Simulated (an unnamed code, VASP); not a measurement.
Two plane-wave programs on NiO

```
CELL_PARAMETERS angstrom
0.00000 3.32384 2.25703
1.76182 0.00000 2.25703
1.76182 3.32384 0.00000
ATOMIC_POSITIONS crystal
Ni 0.75268 0.75268 0.24732
O 0.34312 0.34312 0.65688
```

Alike in both runs: task relaxation of cell and atoms; functional PBE; k mesh 22 × 22 × 22; occupations gaussian, width 0.1 eV; no spin polarisation.

```csv
,VASP,unnamed code
version,VASP 6.6.1,unnamed code
potentials or method,"VASP PAW PBE potentials, release 64 (Ni, O)","scalar-relativistic, plane waves, PAW"
plane-wave cutoff (eV),600,420
valence electrons in the cell,16,24
```

|  | VASP | unnamed code | unnamed code less VASP |
| --- | --- | --- | --- |
| gap on the k mesh at the Fermi level, each at its own relaxed structure (eV) | none | none | - |
| relaxed volume (Å³/atom) | 13.16 | 13.45 | +0.284 |
| relaxed length of the cell vector where the two differ most in proportion (Å) | 3.758 | 3.825 | +0.0664 |

A gap of «none» marks a metal or a gap that the smearing closes. VASP's potentials hold 16 valence electrons a cell and the unnamed code's 24, so a difference there can come from the potentials and not from the codes.

Run times:

- unnamed code: 13 min of wall time on 1 thread of an Intel Xeon at 2.7 GHz, started by `dft run input.yaml --threads 1 --pin off --max-ram 2560MiB --backend cpu --events-out ev --progress --plain --runs-dir out`.

Each run was timed once on a host shared with other jobs, which can slow it. The unnamed code's time covers its whole relaxation, of 11 steps. The unnamed code was a development build.
